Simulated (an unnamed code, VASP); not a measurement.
## Two plane-wave programs on BiS

Contents of INCAR:

```
PREC = Accurate
ENCUT = 500
EDIFF = 1E-7
ISMEAR = -1
SIGMA = 0.05
LREAL = False
LASPH = True
NELM = 120
ALGO = Normal
ISIF = 3
LWAVE = False
LCHARG = False
GGA = B5
ALDAX = 1.0
AGGAX = 1.0
AGGAC = 1.0
ALDAC = 0.0
IBRION = 2
NSW = 60
EDIFFG = -0.01
GGA_COMPAT = False
NELMIN = 4
```

File KPOINTS:

```
Automatic mesh
0
Gamma
  7 7 7
```

File POSCAR:

```
BiS
1.0
    4.0029443400      0.0000000000      0.0000000000
    0.0000000000      4.0029443400      0.0000000000
    0.0000000000      0.0000000000      4.0029443400
Bi S
1 1
Direct
    0.5000000000      0.5000000000      0.5000000000
    0.0000000000      0.0000000000      0.0000000000
```

The input input.yaml:

```yaml
crystal:
  lattice:
    - [4.00294434, 0.0, 0.0]
    - [0.0, 4.00294434, 0.0]
    - [0.0, 0.0, 4.00294434]
  atoms:
    - { symbol: Bi, position: [0.5, 0.5, 0.5] }
    - { symbol: S, position: [0.0, 0.0, 0.0] }
hamiltonian:
  xc: blyp
  pseudopotentials: { kind: paw }
kpoints:
  mp_grid: { grid: [7, 7, 7] }
scf:
  occupations: { method: fermi_dirac, width: 0.05 }
output:
  forces: true
  stress: true
  eigenvalues: true
  write_density: true
  write_potential: true
  elf: true
  volumetric_format: npy
relax:
  f_tol: 0.01
  max_steps: 40
  cell: { stress_tol: 0.05 }
```

Alike in both runs: task relaxation of cell and atoms; functional BLYP; k mesh 7 × 7 × 7; occupations fermi-dirac, width 0.05 eV; no spin polarisation.

|  | VASP | unnamed code |
| --- | --- | --- |
| version | VASP 6.6.1 | unnamed code |
| potentials or method | VASP PAW PBE potentials, release 64 (Bi_d, S) | unnamed-code PAW |
| plane-wave cutoff (eV) | 500 | 420 |
| valence electrons in the cell | 21 | 21 |

The unnamed code gave:

| Property | Result |
| --- | --- |
| gap on the k mesh at the Fermi level, each at its own relaxed structure (eV) | none |
| relaxed volume (Å³/atom) | 25.19 |
| relaxed cell length with the largest relative difference (Å) | 3.693 |

Q: Estimate VASP's values.

A: gap on the k mesh at the Fermi level, each at its own relaxed structure (eV): none; relaxed volume (Å³/atom): 25.23; relaxed cell length with the largest relative difference (Å): 3.695.

VASP's potentials were made for PBE, not for BLYP. A gap of «none» marks a metal or a gap that the smearing closes.

Neither program's run includes spin-orbit coupling. Noted on VASP's run: the volume moved by over 15 %. Noted on the unnamed code's run: the volume moved by over 15 %; the plane-wave basis is chosen anew once the cell has moved, so the energies of steps on either side of that aren't comparable.

How long it took:

|  | VASP | unnamed code |
| --- | --- | --- |
| wall time | not given | 5.5 s |
| run on | 1 core | 2 threads |
| processor | AMD EPYC 7R13 | Arm Neoverse V1 |
| launch command | `mpirun -np 1 vasp_std > vasp.out` | `dft run input.yaml --threads 2 --pin off --max-ram 5632MiB --backend cpu --events-out ev --progress --plain --runs-dir out` |

Each time is that of a single run on a shared host, so it is rough. The unnamed code's time covers its whole relaxation, of 6 steps. The unnamed code was a development build.
